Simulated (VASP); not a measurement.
Here is a VASP 6.6.1 calculation.

File INCAR:

```
SYSTEM = Ni
PREC = Accurate ; ENCUT = 520
EDIFF = 1E-6 ; ISMEAR = -1
SIGMA = 0.1 ; LREAL = .False.
LASPH = .True. ; NELM = 80
ALGO = Normal ; ISIF = 2
LWAVE = .False. ; LCHARG = .True.
GGA = PS ; LELF = .True.
LVHAR = .True. ; NBANDS = 17
```

Contents of KPOINTS:

```
regular mesh
0
Gamma
  17 17 16
  0 0 0
```

POSCAR

```
Ni
1.0
   -2.7789524267      2.7793196451      1.1475925543
    2.7793196451     -2.7789524267      1.1475925543
    1.4472021924      1.4472021924     -1.1469199930
Ni
2
Direct
    0.0000237669      0.9999762331      1.0000000000
    0.7499762331      0.2500237669      0.5000000000
```

Potentials or basis: VASP PAW PBE potentials, release 64 (Ni).

Launch:

```console
$ cat potpaw_PBE.64/Ni/POTCAR > POTCAR
$ mpirun -np 1 vasp_std > vasp.out
```

Question: Estimate the pressure.

Answer: 39.1 GPa.

Question: Predict the largest force.

Answer: 0.004 eV/Å.

Question: Predict the band gap on the k mesh.

Answer: Zero (bands 10 and 11 overlap by 0.94 eV).

Stress tensor (GPa, compression positive):
```
39.53  0.67 -0.04
 0.67 39.53 -0.04
-0.04 -0.04 38.28
```

Caveat: the cell stands under pressure; the PAW data sets were made with another functional, which shifts forces and pressure a little; the run has no spin polarisation. Spin polarisation is off, so any magnetic state and its effect on volume and gap are missing.

The PBEsol single point behind this (2 atoms in its input) took 6.4 min of wall time on one MPI rank of AMD EPYC 7R13 (Zen 3). The host was shared with other jobs, which can slow a run.
